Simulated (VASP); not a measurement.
# ZrO2: relaxation of cell and atoms with PBE+D3(BJ)

Crystal: ZrO2.

```
CELL_PARAMETERS angstrom
5.18167 0.00000 -0.00491
0.00000 5.25490 0.00000
-0.88357 0.00000 5.28462
ATOMIC_POSITIONS crystal
Zr 0.72393 0.95720 0.79050
Zr 0.72393 0.54280 0.29050
Zr 0.27607 0.45720 0.70950
Zr 0.27607 0.04280 0.20950
O 0.06808 0.16732 0.84436
O 0.06808 0.33268 0.34436
O 0.55045 0.25752 0.02224
O 0.44955 0.75752 0.47776
O 0.55045 0.24248 0.52224
O 0.44955 0.74248 0.97776
O 0.93192 0.66732 0.65564
O 0.93192 0.83268 0.15564
```

```json
{"Program": "VASP 6.6.1", "Task": "relaxation of cell and atoms", "Functional": "PBE", "Dispersion": "D3(BJ)", "Potentials or basis": "VASP PAW PBE potentials, release 64 (Zr_sv, O)", "Cutoff": "600 eV", "k mesh": "6 × 4 × 4", "Occupations": "gaussian, width 0.02 eV", "Spin": "no spin polarisation", "Dipole correction": "no", "Further INCAR settings": "ALGO = Normal; EDIFF = 1e-07; IBRION = 2; EDIFFG = -0.02; NSW = 70; ISIF = 3"}
```

The relaxed volume is 11.81 Å³/atom. The relaxed cell is a = 5.155 Å, b = 5.228 Å, c = 5.332 Å, α = 90.00°, β = 99.48°, γ = 90.00°, the space group after relaxing (to 0.05 Å) is P2_1/c (No. 14) and the energy gained by relaxing is 1.9 meV/atom. The ionic steps are 8 and the pressure after relaxing is -0.1 GPa. The largest force after relaxing is 0.014 eV/Å and the band gap on the k mesh is 3.63 eV, indirect (least direct gap 3.71 eV). The dispersion energy per atom is -0.249 eV.

Forces on the atoms (eV/Å):
```
Zr   0.000  0.005  0.006
Zr   0.000 -0.005  0.006
Zr   0.000  0.005 -0.006
Zr   0.000 -0.005 -0.006
O    0.006 -0.012  0.004
O    0.006  0.012  0.004
O    0.009  0.007 -0.007
O   -0.009  0.007  0.007
O    0.009 -0.007 -0.007
O   -0.009 -0.007  0.007
O   -0.006 -0.012 -0.004
O   -0.006  0.012 -0.004
```

Step by step:
| step | energy change (eV) | largest force (eV/Å) | pressure (GPa) | volume (Å³) |
| --- | --- | --- | --- | --- |
| 1 | 0.0000 | 0.0309 | -3.30 | 143.87 |
| 2 | 0.0253 | 0.2310 | 5.14 | 138.79 |
| 3 | -0.0220 | 0.0933 | -0.03 | 141.79 |
| 4 | -0.0220 | 0.0951 | 0.04 | 141.74 |
| 5 | -0.0226 | 0.0711 | 0.05 | 141.63 |
| 6 | -0.0228 | 0.0375 | 0.05 | 141.67 |
| 7 | -0.0231 | 0.0213 | -0.06 | 141.71 |
| 8 | -0.0231 | 0.0142 | -0.14 | 141.74 |

Final structure:
```cif
data_structure
_symmetry_space_group_name_H-M 'P 1'
_symmetry_Int_Tables_number 1
_cell_length_a 5.1551
_cell_length_b 5.2284
_cell_length_c 5.3315
_cell_angle_alpha 90.000
_cell_angle_beta 99.480
_cell_angle_gamma 90.000
_cell_volume 141.74
loop_
_atom_site_label
_atom_site_type_symbol
_atom_site_fract_x
_atom_site_fract_y
_atom_site_fract_z
_atom_site_occupancy
Zr1 Zr 0.72346 0.95715 0.79001 1
Zr2 Zr 0.72346 0.54285 0.29001 1
Zr3 Zr 0.27654 0.45715 0.70999 1
Zr4 Zr 0.27654 0.04285 0.20999 1
O1 O 0.06816 0.16752 0.84403 1
O2 O 0.06816 0.33248 0.34403 1
O3 O 0.55109 0.25727 0.02199 1
O4 O 0.44891 0.75727 0.47801 1
O5 O 0.55109 0.24273 0.52199 1
O6 O 0.44891 0.74273 0.97801 1
O7 O 0.93184 0.66752 0.65597 1
O8 O 0.93184 0.83248 0.15597 1
```

Levels at points of the mesh, in eV from the valence-band top:
```tsv
k point	band 46	band 47	band 48	band 49	band 50	band 51
(0.00, 0.00, 0.00)	-0.53	-0.20	0.00	4.01	4.34	4.66
(0.50, 0.00, 0.00)	-0.57	-0.40	-0.07	3.63	4.52	4.61
(0.00, 0.50, 0.00)	-0.82	-0.42	-0.42	4.49	4.49	4.90
(0.50, 0.50, 0.00)	-0.91	-0.57	-0.57	4.27	4.27	4.60
(0.00, 0.00, 0.50)	-0.76	-0.46	-0.46	4.24	4.24	4.51
(0.50, 0.00, 0.50)	-0.92	-0.46	-0.46	3.84	3.84	4.89
(0.00, 0.50, 0.50)	-0.88	-0.64	-0.64	4.35	4.35	4.52
(0.50, 0.50, 0.50)	-1.01	-0.68	-0.68	4.09	4.09	4.62
```

Wall time 53 min on 1 thread of Intel(R) Xeon(R) Platinum 8259CL CPU @ 2.50GHz (Skylake/Cascade Lake), with other jobs on the host, peak memory 0.51 GiB.

A k mesh can miss the band edges.
